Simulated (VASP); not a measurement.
MgI2:

```
CELL_PARAMETERS angstrom
0.00000 3.62127 3.62127
3.62127 0.00000 3.62127
3.62127 3.62127 0.00000
ATOMIC_POSITIONS crystal
Mg 0.00000 0.00000 0.00000
I 0.25000 0.25000 0.25000
I 0.75000 0.75000 0.75000
```

This cell differs from its parent crystal: strain -3.6%.

Base run:

| Property | Result |
| --- | --- |
| Program | VASP 6.6.1 |
| Functional | r2SCAN |
| Potentials or basis | VASP PAW PBE potentials, release 64 (Mg, I) |
| Cutoff | 520 eV |
| k mesh | 6 × 6 × 6 |
| Occupations | gaussian, width 0.01 eV |
| Spin | no spin polarisation |

Its results: band gap on the k mesh 1.16 eV; pressure 4.2 GPa.

Question: The run is repeated on the same cell with these changes: functional from r2SCAN to HSE06; k mesh from 6 × 6 × 6 to 4 × 4 × 4. What comes out?

Answer: Band gap on the k mesh 1.47 eV; pressure 3.5 GPa.

Several settings changed at once.

Caveats: the cell stands under pressure; the structure was generated, so it needn't be the stable form of MgI2; the PAW data sets were made with another functional, which shifts forces and pressure a little; spin-orbit coupling is left out, which moves the levels of the heavy elements.

A k mesh can miss the band edges.

Wall time of the runs with 3 atoms in the input: r2SCAN single point, 1.7 min; HSE06 single point, 14 min. They ran on one MPI rank of Intel Xeon Platinum 8259CL (Skylake/Cascade Lake). Launch command: `mpirun -np 1 vasp_std > vasp.out`. This isn't a like-for-like benchmark. The hosts were shared, so the times are rough.
